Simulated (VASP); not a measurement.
A run of VASP 6.6.1 is set up as follows.

Contents of INCAR:

```
PREC = Accurate
ENCUT = 520
EDIFF = 1E-6
ISMEAR = 0
SIGMA = 0.1
LREAL = Auto
LASPH = True
NELM = 60
ALGO = Fast
ISIF = 2
LWAVE = False
LCHARG = True
LDIPOL = True
IDIPOL = 3
DIPOL = 0.5 0.5 0.500
GGA = PS
LELF = True
LVHAR = True
LVACPOTAV = True
NBANDS = 96
```

The input KPOINTS:

```
Automatic mesh
0
Gamma
  11 15 1
```

POSCAR

```
Cu
1.0
    3.6150000000      0.0000000000      0.0000000000
    0.0000000000      2.5561910000      0.0000000000
    0.0000000000      0.0000000000     31.8933370000
Cu
15
Direct
    1.0000000000      0.0000000000      0.2296840000
    0.5000000000      0.5000000000      0.2643030000
    1.0000000000      0.0000000000      0.3051910000
    0.5000000000      0.5000000000      0.3436080000
    1.0000000000      1.0000000000      0.3828530000
    0.5000000000      0.5000000000      0.4218580000
    1.0000000000      1.0000000000      0.4609170000
    0.5000000000      0.5000000000      0.5000000000
    0.0000000000      0.0000000000      0.5390830000
    0.5000000000      0.5000000000      0.5781420000
    0.0000000000      1.0000000000      0.6171470000
    0.5000000000      0.5000000000      0.6563920000
    0.0000000000      1.0000000000      0.6948090000
    0.5000000000      0.5000000000      0.7356970000
    0.0000000000      1.0000000000      0.7703160000
```

Potentials or basis: VASP PAW PBE potentials, release 64 (Cu).

Launch:

```console
$ cat potpaw_PBE.64/Cu/POTCAR > POTCAR
$ mpirun -np 1 vasp_std > vasp.out
```

Task: Estimate the largest force.

Result: 0.041 eV/Å.

Task: Predict the band gap on the k mesh.

Result: Zero (an odd number of electrons rules out a gap without spin polarisation).

Forces in eV/Å, atoms in the order of the input:
```
Cu   0.000  0.000 -0.041
Cu   0.000  0.000 -0.002
Cu   0.000  0.000 -0.003
Cu   0.000  0.000  0.001
Cu   0.000  0.000  0.001
Cu   0.000  0.000  0.000
Cu   0.000  0.000 -0.002
Cu   0.000  0.000  0.000
Cu   0.000  0.000  0.002
Cu   0.000  0.000  0.000
Cu   0.000  0.000 -0.001
Cu   0.000  0.000 -0.001
Cu   0.000  0.000  0.003
Cu   0.000  0.000  0.002
Cu   0.000  0.000  0.041
```

Caveat: the PAW data sets were made with another functional, which shifts forces and pressure a little.

The PBEsol single point behind this (15 atoms in its input) took 64 min of wall time on one MPI rank of virtual AMD Turin. The host was shared, so the time is rough.
